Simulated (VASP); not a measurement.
Set up this calculation in VASP 6.6.1, as the native input.

* Task: single point
* Functional: PBE
* Potentials or basis: VASP PAW PBE potentials, release 64 (Er_3, Al, S), 4f in core
* Cutoff: 500 eV
* k mesh: 12 × 12 × 6
* Occupations: gaussian, width 0.1 eV
* Spin: no spin polarisation
* Dipole correction: no
* Mended: yes
* Further INCAR settings: ALGO = Normal; EDIFF = 1e-06; NBANDS = 20

The structure of ErAlS2 lies in POSCAR:

```
ErAlS2
1.0
    3.9289879393      0.0000000000      0.0000000000
   -1.9644939696      3.4026033666      0.0000000000
    0.0000000000      0.0000000000      9.2513424658
Er Al S
1 1 2
Direct
    0.0000000000      0.0000000000      0.5000000000
    0.0000000000      0.0000000000      0.0000000000
    0.0000000000      0.0000000000      0.2254748790
    0.0000000000      0.0000000000      0.7745251210
```

The input as run:

INCAR

```
SYSTEM = ErAlS2
PREC = Accurate
ENCUT = 500
EDIFF = 1E-6
ISMEAR = 0
SIGMA = 0.1
LREAL = .False.
LASPH = .True.
NELM = 200
ALGO = Normal
ISIF = 2
LWAVE = .False.
LCHARG = .False.
GGA = PE
NBANDS = 20
GGA_COMPAT = .False.
LMAXMIX = 6
```

KPOINTS

```
regular mesh
0
Gamma
  12 12 6
  0 0 0
```

Potentials or basis: VASP PAW PBE potentials, release 64 (Er_3, Al, S), 4f in core.

Run with:

```sh
$ cat potpaw_PBE.64/Er_3/POTCAR potpaw_PBE.64/Al/POTCAR potpaw_PBE.64/S/POTCAR > POTCAR
$ mpirun -np 1 vasp_std > vasp.out
```

It gave:

```json
{
  "Pressure": "0.0 GPa",
  "Largest force": "0.082 eV/Å",
  "Band gap on the k mesh": "zero (bands 12 and 13 overlap by 0.99 eV)"
}
```

Caveat: spin-orbit coupling is left out, which moves the levels of the heavy elements; the 4f electrons are frozen in the core, so they carry no moment and show no levels; the run has no spin polarisation.

Wall time 100 s on 1 thread of AMD EPYC 9R45 96-Core Processor (Zen 5) (shared host), peak memory 0.33 GiB.
